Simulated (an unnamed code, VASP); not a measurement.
**WS2 in VASP and in the unnamed code**

Contents of INCAR:

```
SYSTEM = WS2
PREC = Accurate
ENCUT = 400
EDIFF = 1E-6
ISMEAR = 0
SIGMA = 0.04
LREAL = .False.
LASPH = .True.
NELM = 120
ALGO = Normal
ISIF = 2
LWAVE = .False.
LCHARG = .True.
LDIPOL = .True.
IDIPOL = 3
DIPOL = 0.5 0.5 0.644
GGA = PS
LELF = .True.
LVHAR = .True.
LVACPOTAV = .True.
NBANDS = 20
GGA_COMPAT = .False.
NELMDL = -8
```

Contents of KPOINTS:

```
Automatic mesh
0
Gamma
  12 12 1
  0 0 0
```

Contents of POSCAR:

```
WS2
1.0
    3.1456669137      0.0000000000      0.0000000000
   -1.5728334569      2.7242274591      0.0000000000
    0.0000000000      0.0000000000     25.4348492254
S W
2 1
Direct
    0.3333333333      0.6666666667      0.5814931371
    0.3333333333      0.6666666667      0.7059708311
    1.0000000000      0.0000000000      0.6444587450
```

Input for the unnamed code:

```yaml
crystal:
  lattice:
    - [3.1456669137, 0.0, 0.0]
    - [-1.5728334569, 2.7242274591, 0.0]
    - [0.0, 0.0, 25.4348492254]
  atoms:
    - { symbol: S, position: [0.3333333333, 0.6666666667, 0.5814931371] }
    - { symbol: W, position: [1.0, 0.0, 0.644458745] }
    - { symbol: S, position: [0.3333333333, 0.6666666667, 0.7059708311] }
basis:
  ecutwfc: 420
kpoints:
  mp_grid: { grid: [12, 12, 1] }
hamiltonian:
  xc: pbesol
scf:
  occupations: { method: gaussian, width: 0.04 }
  n_extra_bands: 7
  max_iter: 160
output:
  forces: true
  eigenvalues: true
  write_density: true
  write_potential: true
  elf: true
  volumetric_format: npy
efield:
  axis: 3
  dipole_correction: true
```

Alike in both runs: task single point; functional PBEsol; k mesh 12 × 12 × 1; occupations gaussian, width 0.04 eV; no spin polarisation.

|  | VASP | unnamed code |
| --- | --- | --- |
| version | VASP 6.6.1 | unnamed code |
| potentials or method | VASP PAW PBE potentials, release 64 (S, W_sv), cutoff 400 eV | scalar-relativistic, plane waves, PAW |
| valence electrons in the cell | 26 | 26 |

|  | VASP | unnamed code | unnamed code less VASP |
| --- | --- | --- | --- |
| gap on the k mesh at the Fermi level (eV) | 1.95 | 1.95 | -0.001 |
| least direct gap on the mesh (eV) | 1.98 | 1.98 | -0.004 |
| rms of the force components (eV/Å) | 0.281 | 0.286 | +0.0049 |

VASP's potentials were made for PBE, not for PBEsol. The unnamed code's warnings: xc potential rough in thin density.

Spin-orbit coupling is off throughout.

Time and hardware:

|  | VASP | unnamed code |
| --- | --- | --- |
| wall time | not given | 10 s |
| run on | 1 core | 2 threads |
| processor | AMD EPYC 7R43 (Zen 3) | Arm Neoverse N1 |
| launch command | `mpirun -np 1 vasp_std > vasp.out` | `dft run input.yaml --threads 2 --pin off --max-ram 5120MiB --backend cpu --events-out ev --progress --plain --runs-dir out` |

Each time is that of a single run on a shared host, so it is rough. A time includes anything else that the run computed. The unnamed code was a development build.
